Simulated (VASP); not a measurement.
Input of a VASP 6.6.1 run:

File INCAR:

```
SYSTEM = MgSe
PREC = Accurate
ENCUT = 600
EDIFF = 1E-6
ISMEAR = -1
SIGMA = 0.05
LREAL = .FALSE.
LASPH = .TRUE.
NELM = 120
ALGO = Normal
ISIF = 2
LWAVE = .FALSE.
LCHARG = .TRUE.
GGA = PE
IVDW = 12
LELF = .TRUE.
LVHAR = .TRUE.
NBANDS = 11
GGA_COMPAT = .FALSE.
```

KPOINTS

```
regular mesh
0
G
  7 7 10
  0 0 0
```

The input POSCAR:

```
MgSe
1.0
    3.7400191934     -0.0000000024      0.0000000000
   -1.8700095946      3.2389516333      0.0000000000
    0.0000000000      0.0000000000      3.4457121644
Mg Se
1 1
Direct
    0.0000000000      0.0000000000      0.0000000000
    0.6666666667      0.3333333333      0.5000000000
```

Potentials or basis: VASP PAW PBE potentials, release 64 (Mg, Se).

Run with:

```bash
$ cat potpaw_PBE.64/Mg/POTCAR potpaw_PBE.64/Se/POTCAR > POTCAR
$ mpirun -np 1 vasp_std > vasp.out
```

(1) Predict the dispersion energy per atom.

(2) Predict the pressure.

(3) Estimate the band gap on the k mesh.

Results:

(1) -0.358 eV.

(2) -0.1 GPa.

(3) 0.63 eV, indirect (least direct gap 1.60 eV).

Time and hardware: the PBE+D3(BJ) single point behind this (2 atoms in its input) took 17 s of wall time on one MPI rank of Intel Xeon Platinum 8375C (Ice Lake). The host was shared with other jobs.
